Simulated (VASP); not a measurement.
# Ti2O (P-3m1) in VASP: single point with PBEsol

Aim: the single point of Ti2O with PBEsol.

Everything below comes from runs of VASP 6.6.1. Logs are shortened: lines on timing, memory, paths and dates and some standing lists are left out, and cuts for length are marked.

**1. The cell of the first run**

It takes space group P-3m1 (No. 164, trigonal). Conventional cell: a = 2.919 Å, b = 2.919 Å, c = 4.713 Å, α = 90.00°, β = 90.00°, γ = 120.00°. Ti (site symmetry 3m) has 3 O at 2.14 Å and 3 Ti at 2.68 Å within 2.8 Å. O (site symmetry -3m) has 6 Ti at 2.14 Å within 2.8 Å.

**2. Single point, PBEsol**

The input, INCAR:

```
SYSTEM = Ti2O
ALGO = Normal
EDIFF = 1E-6
ENCUT = 600
GGA = PS
GGA_COMPAT = .FALSE.
ISIF = 2
ISMEAR = 1
LASPH = .TRUE.
LCHARG = .TRUE.
LELF = .TRUE.
LREAL = .FALSE.
LVHAR = .TRUE.
LWAVE = .FALSE.
NBANDS = 22
NELM = 120
PREC = Accurate
SIGMA = 0.1
```

The input, KPOINTS:

```
k-points
0
G
  12 12 7
  0 0 0
```

The input, POSCAR:

```
Ti2O
1.0
    2.9194000000      0.0000000000      0.0000000000
   -1.4597000000      2.5282745638      0.0000000000
    0.0000000000      0.0000000000      4.7130000000
Ti O
2 1
Direct
    0.6666670000      0.3333330000      0.2787400000
    0.3333330000      0.6666670000      0.7212600000
    0.0000000000      0.0000000000      0.0000000000
```

Potentials or basis: VASP PAW PBE potentials, release 64 (Ti_sv, O).

Run with:

```sh
$ cat potpaw_PBE.64/Ti_sv/POTCAR potpaw_PBE.64/O/POTCAR > POTCAR
$ mpirun -np 1 vasp_std > vasp.out
```

OUTCAR:

```text
SYSTEM = Ti2O
   EDIFF = 1E-6
   ENCUT = 600
   GGA = PS
   ISIF = 2
   ISMEAR = 1
   LASPH = .TRUE.
   LREAL = .FALSE.
   NELM = 120
   PREC = Accurate

 ion  position               nearest neighbor table
   1  0.667  0.333  0.279-   3 2.14   3 2.14   3 2.14   2 2.68   2 2.68   2 2.68
   2  0.333  0.667  0.721-   3 2.14   3 2.14   3 2.14   1 2.68   1 2.68   1 2.68
   3  0.000  0.000  0.000-   1 2.14   2 2.14   2 2.14   1 2.14   1 2.14   2 2.14

  LATTYP: Found a hexagonal cell.
 ALAT       =     2.9194000000
 C/A-ratio  =     1.6143728163

  Lattice vectors:

 A1 = (   2.9194000000,   0.0000000000,   0.0000000000)
 A2 = (  -1.4597000000,   2.5282745638,   0.0000000000)
 A3 = (   0.0000000000,   0.0000000000,   4.7130000000)

Analysis of symmetry for initial positions (statically):
=====================================================================
 Subroutine PRICEL returns:
 Original cell was already a primitive cell.

 Routine SETGRP: Setting up the symmetry group for a
 hexagonal supercell.

 Subroutine GETGRP returns: Found 12 space group operations
 (whereof 12 operations were pure point group operations)
 out of a pool of 24 trial point group operations.

The static configuration has the point symmetry D_3d.

Analysis of symmetry for dynamics (positions and initial velocities):
=====================================================================
 Subroutine PRICEL returns:
 Original cell was already a primitive cell.

 Routine SETGRP: Setting up the symmetry group for a
 hexagonal supercell.

 Subroutine GETGRP returns: Found 12 space group operations
 (whereof 12 operations were pure point group operations)
 out of a pool of 24 trial point group operations.

The dynamic configuration has the point symmetry D_3d.

 Subroutine INISYM returns: Found 12 space group operations
 (whereof 12 operations are pure point group operations),
 and found     1 'primitive' translations

----------------------------------------------------------------------------------------

                                     Primitive cell

  volume of cell :      34.7869

  direct lattice vectors                    reciprocal lattice vectors
     2.919400000  0.000000000  0.000000000     0.342536138  0.197763331  0.000000000
    -1.459700000  2.528274564  0.000000000     0.000000000  0.395526662  0.000000000
     0.000000000  0.000000000  4.713000000     0.000000000  0.000000000  0.212179079

  length of vectors
     2.919400000  2.919400000  4.713000000     0.395526662  0.395526662  0.212179079

  position of ions in fractional coordinates (direct lattice)
     0.666667000  0.333333000  0.278740000
     0.333333000  0.666667000  0.721260000
     0.000000000  0.000000000  0.000000000

  ion indices of the primitive-cell ions
   primitive index   ion index
                 1           1
                 2           2
                 3           3

----------------------------------------------------------------------------------------

 KPOINTS: k-points

Automatic generation of k-mesh.
 Grid dimensions read from file:
 generate k-points for:   12   12    7

 Generating k-lattice:

  Cartesian coordinates                     Fractional coordinates (reciprocal lattice)
     0.028544678  0.016480278  0.000000000     0.083333333  0.000000000  0.000000000
     0.000000000  0.032960555  0.000000000     0.000000000  0.083333333  0.000000000
     0.000000000  0.000000000  0.030311297     0.000000000  0.000000000  0.142857143

  Length of vectors
     0.032960555  0.032960555  0.030311297

  Shift w.r.t. Gamma in fractional coordinates (k-lattice)
     0.000000000  0.000000000  0.000000000

 Subroutine IBZKPT returns following result:
 ===========================================

 Found    112 irreducible k-points:

 Following reciprocal coordinates:
            Coordinates               Weight
  0.000000  0.000000  0.000000      1.000000
  0.083333  0.000000  0.000000      6.000000
  0.166667  0.000000  0.000000      6.000000
  0.250000  0.000000  0.000000      6.000000
  0.333333  0.000000  0.000000      6.000000
  0.416667  0.000000  0.000000      6.000000
[... 16 lines left out ...]
  0.166667  0.000000  0.142857      6.000000
  0.000000  0.166667  0.142857      6.000000
 [... further k-points ...]
   k-points           NKPTS =    112   k-points in BZ     NKDIM =    112   number of bands    NBANDS=     22
   number of dos      NEDOS =    301   number of ions     NIONS =      3
   total plane-waves  NPLWV =  23040
   dimension x,y,z NGX =    24 NGY =   24 NGZ =   40
   dimension x,y,z NGXF=    48 NGYF=   48 NGZF=   80
   ions per type =               2   1
   NGX,Y,Z   is equivalent  to a cutoff of  13.67, 13.67, 14.11 a.u.
   NGXF,Y,Z  is equivalent  to a cutoff of  27.33, 27.33, 28.22 a.u.
 SYSTEM =  Ti2O
   PREC   = accura    normal or accurate (medium, high low for compatibility)
   ISTART =      0    job   : 0-new  1-cont  2-samecut
   ICHARG =      2    charge: 1-file 2-atom 10-const
   ISPIN  =      1    spin polarized calculation?
   LNONCOLLINEAR =      F non collinear calculations
   LSORBIT =      F    spin-orbit coupling
   LASPH  =      T    aspherical Exc in radial PAW
   ENCUT  =  600.0 eV  44.10 Ry    6.64 a.u.   5.83  5.83  9.41*2*pi/ulx,y,z
   NELM   =    120;   NELMIN=  2; NELMDL= -5     # of ELM steps
   EDIFF  = 0.1E-05   stopping-criterion for ELM
   LREAL  =      F    real-space projection
   EDIFFG = 0.1E-04   stopping-criterion for IOM
   NSW    =      0    number of steps for IOM
   IBRION =     -1    ionic relax: 0-MD 1-quasi-New 2-CG
   NFREE  =      0    steps in history (QN), initial steepest desc. (CG)
   ISIF   =      2    stress and relaxation
   ISYM   =      2    0-nonsym 1-usesym 2-fastsym
   POTIM  = 0.5000    time-step for ionic-motion
   TEBEG  =    0.0;   TEEND  =   0.0 temperature during run
   PSTRESS=    0.0 pullay stress
   NELECT =      30.0000    total number of electrons
   NUPDOWN=      -1.0000    fix difference up-down
   EMIN   =  10.00;   EMAX   =-10.00  energy-range for DOS
   EFERMI =   0.00;   METHOD = LEGACY
   ISMEAR =     1;   SIGMA  =   0.10  broadening in eV -4-tet -1-fermi 0-gaus
   EFERMI_NEDOS =   21; number of points for ismear=-14 and -15
   IALGO  =     38    algorithm
   IMIX   =      4    mixing-type and parameters
     AMIX     =   0.40;   BMIX     =  1.00
     AMIX_MAG =   1.60;   BMIX_MAG =  1.00
  volume/ion in A,a.u.               =      11.60        78.25
  Fermi-wavevector in a.u.,A,eV,Ry     =   1.558273  2.944709 33.037859  2.428214
  Thomas-Fermi vector in A             =   2.661801
   LORBIT       =      0    0 simple, 1 ext, 2 COOP (PROOUT), +10 PAW based schemes
   GGA     = PS    functional components
   LHFCALC =     F    Hartree Fock is set to
   AEXX    =    0.0000 exact exchange contribution
   IVDW    =     0    specifies the selected vdW correction
   LEPSILON=     F    determine dielectric tensor
   LRPA    =     F    only Hartree local field effects (RPA)
 non-spin polarized calculation
 Methfessel and Paxton  Order N= 1 SIGMA  =   0.10
  energy-cutoff  :      600.00
  volume of cell :       34.79
 maximum number of plane-waves:      1182
   NGX = 11   NGY = 11   NGZ = 19

 number of electron      29.9999995 magnetization

 Free energy of the ion-electron system (eV)
  ---------------------------------------------------
  ext. energy  EPLUGINS =         0.00000000
  ---------------------------------------------------
  free energy    TOTEN  =       -27.51614198 eV

  energy without entropy =      -27.51605762  energy(sigma->0) =      -27.51611386

 E-fermi :  10.3173     XC(G=0): -12.7150

 val. band max:       10.3104357834   @ k =   0.2500   0.0000   0.2857
 cond. band min:      10.3273840010   @ k =   0.0833   0.0833   0.0000
 fundamental gap:      0.0169482176
 Fermi energy:        10.3173013845

 k-point     1 :       0.0000    0.0000    0.0000
  band No.  band energies     occupation
      1     -46.6204      2.00000
      2     -46.4357      2.00000
      3     -23.4619      2.00000
      4     -22.6700      2.00000
      5     -22.6699      2.00000
      6     -22.5592      2.00000
[... 14 lines left out ...]
     21      11.6515     -0.00000
     22      14.4786      0.00000

 k-point     2 :       0.0833    0.0000    0.0000
  band No.  band energies     occupation
      1     -46.6120      2.00000
      2     -46.4329      2.00000
      3     -23.4400      2.00000
      4     -22.7202      2.00000
      5     -22.6834      2.00000
      6     -22.5853      2.00000
[... 14 lines left out ...]
     21      11.9061     -0.00000
     22      14.0789      0.00000

 k-point     3 :       0.1667    0.0000    0.0000
  band No.  band energies     occupation
      1     -46.5885      2.00000
      2     -46.4256      2.00000
      3     -23.3782      2.00000
      4     -22.8389      2.00000
      5     -22.7183      2.00000
      6     -22.6946      2.00000
[... 14 lines left out ...]
     21      12.3603      0.00000
     22      13.5783      0.00000

 k-point     4 :       0.2500    0.0000    0.0000
  band No.  band energies     occupation
      1     -46.5548      2.00000
      2     -46.4173      2.00000
      3     -23.2897      2.00000
      4     -22.9928      2.00000
      5     -22.8287      2.00000
      6     -22.7632      2.00000
[... 14 lines left out ...]
     21      12.8652      0.00000
     22      13.5279      0.00000

 k-point     5 :       0.3333    0.0000    0.0000
  band No.  band energies     occupation
      1     -46.5179      2.00000
      2     -46.4119      2.00000
      3     -23.2035      2.00000
      4     -23.1460      2.00000
      5     -22.9326      2.00000
      6     -22.8059      2.00000
[... 417 lines left out ...]
 k-point    22 :       0.0000    0.0833    0.1429
  band No.  band energies     occupation
      1     -46.6068      2.00000
      2     -46.4382      2.00000
      3     -23.4035      2.00000
      4     -22.7207      2.00000
      5     -22.6825      2.00000
      6     -22.6186      2.00000
[... 14 lines left out ...]
     21      12.0693     -0.00000
     22      14.0085      0.00000

 k-point    23 :       0.1667    0.0000    0.1429
  band No.  band energies     occupation
      1     -46.5838      2.00000
      2     -46.4305      2.00000
      3     -23.3523      2.00000
      4     -22.8579      2.00000
      5     -22.7107      2.00000
      6     -22.6820      2.00000
[... 14 lines left out ...]
     21      12.5654      0.00000
     22      13.3326      0.00000

 k-point    24 :       0.0000    0.1667    0.1429
  band No.  band energies     occupation
      1     -46.5838      2.00000
      2     -46.4305      2.00000
      3     -23.3471      2.00000
      4     -22.8311      2.00000
      5     -22.7312      2.00000
      6     -22.7171      2.00000
[... 14 lines left out ...]
     21      12.2939     -0.00000
     22      13.6256      0.00000

 [... further k-points ...]

------------------------ aborting loop because EDIFF is reached ----------------------------------------

  FORCE on cell =-STRESS in cart. coord.  units (eV):
  Direction    XX          YY          ZZ          XY          YZ          ZX
  --------------------------------------------------------------------------------------
  -------------------------------------------------------------------------------------
  Total        0.6429341      0.6429341      1.7031624      0.0000000      0.0000000     -0.0000000
  in kB       29.6115907     29.6115907     78.4424880      0.0000000      0.0000000     -0.0000000
  external PRESSURE =      45.8885564 kB  Pullay stress =       0.0000000 kB

 VOLUME and BASIS-vectors are now :
 -----------------------------------------------------------------------------
  energy-cutoff  :      600.00
  volume of cell :       34.79
      direct lattice vectors                 reciprocal lattice vectors
     2.919400000  0.000000000  0.000000000     0.342536138  0.197763331  0.000000000
    -1.459700000  2.528274564  0.000000000     0.000000000  0.395526662  0.000000000
     0.000000000  0.000000000  4.713000000     0.000000000  0.000000000  0.212179079

 POSITION                                       TOTAL-FORCE (eV/Angst)
 -----------------------------------------------------------------------------------
      1.45970      0.84276      1.31370        -0.000000      0.000000     -1.274071
     -0.00000      1.68552      3.39930         0.000000      0.000000      1.274071
      0.00000      0.00000      0.00000        -0.000000      0.000000      0.000000
 -----------------------------------------------------------------------------------
    total drift:                                0.000000     -0.000000      0.000000

  FREE ENERGIE OF THE ION-ELECTRON SYSTEM (eV)
  ---------------------------------------------------
  free  energy   TOTEN  =       -27.5161419802 eV

  energy  without entropy=      -27.5160576222  energy(sigma->0) =      -27.51611386
```

Wall time 2.6 min (1 thread of Intel Xeon 8481C, shared host); peak memory 0.22 GiB.

Results:

```yaml
Free_energy: -27.5161 eV
Pressure: 4.6 GPa
Largest_force: 1.274 eV/Å
Band_gap_on_the_k_mesh: zero (bands 15 and 16 overlap by 0.88 eV)
```

Forces on the atoms (eV/Å):
```
Ti   0.000  0.000 -1.274
Ti   0.000  0.000  1.274
O    0.000  0.000  0.000
```

Levels at points of the mesh, in eV from the Fermi level:
```
           k point  band 11  band 12  band 13  band 14  band 15  band 16  band 17  band 18  band 19  band 20
(0.00, 0.00, 0.00)    -5.78    -5.77    -3.74    -0.44     0.34     0.43     0.43     0.92     0.92     1.33
(0.50, 0.00, 0.00)    -6.96    -6.31    -2.87    -1.40    -0.47     1.23     1.67     2.96     3.05     3.12
```

Caveat: the cell stands under pressure; the PAW data sets were made with another functional, which shifts forces and pressure a little.
